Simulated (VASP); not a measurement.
**Y: single point with PBEsol**

The system is Y.

```
Y
1.0
     3.42714    0.00000    0.00000
    -1.71357    2.96799    0.00000
     0.00000    0.00000    5.38120
Y
2
Direct
  0.33333 0.66667 0.25000
  0.66667 0.33333 0.75000
```

```json
{
  "Program": "VASP 6.6.1",
  "Task": "single point",
  "Functional": "PBEsol",
  "Potentials or basis": "VASP PAW PBE potentials, release 64 (Y_sv)",
  "Cutoff": "520 eV",
  "k mesh": "16 × 16 × 8",
  "Occupations": "fermi-dirac, width 0.1 eV",
  "Spin": "no spin polarisation",
  "Dipole correction": "no",
  "Further INCAR settings": "ALGO = Normal; EDIFF = 1e-07; NBANDS = 18"
}
```

* Pressure: 6.8 GPa
* Band gap on the k mesh: zero (bands 11 and 12 overlap by 1.99 eV)

Stress tensor (GPa, compression positive):
```
6.75 0.00 0.00
0.00 6.75 0.00
0.00 0.00 6.83
```

Levels at points of the mesh, in eV from the Fermi level:
```
           k point  band 7  band 8  band 9  band 10  band 11  band 12  band 13  band 14  band 15  band 16
(0.00, 0.00, 0.00)  -21.75  -21.70   -4.96    -2.18     1.57     1.88     1.88     2.24     2.64     2.64
(0.50, 0.00, 0.00)  -21.97  -21.85   -1.75    -1.59    -1.14     0.29     1.54     1.71     2.45     6.02
(0.00, 0.00, 0.50)  -21.83  -21.83   -3.28    -3.28     1.02     1.02     1.78     1.78     1.78     1.78
(0.50, 0.00, 0.50)  -21.96  -21.96   -1.98    -1.98    -0.03    -0.03     1.98     1.98     3.18     3.18
```

Run time: 54 s on 1 thread of Intel(R) Xeon(R) 6975P-C (Granite Rapids) (shared host), peak memory 0.29 GiB.

Caveat: the cell stands under pressure; the PAW data sets were made with another functional, which shifts forces and pressure a little.
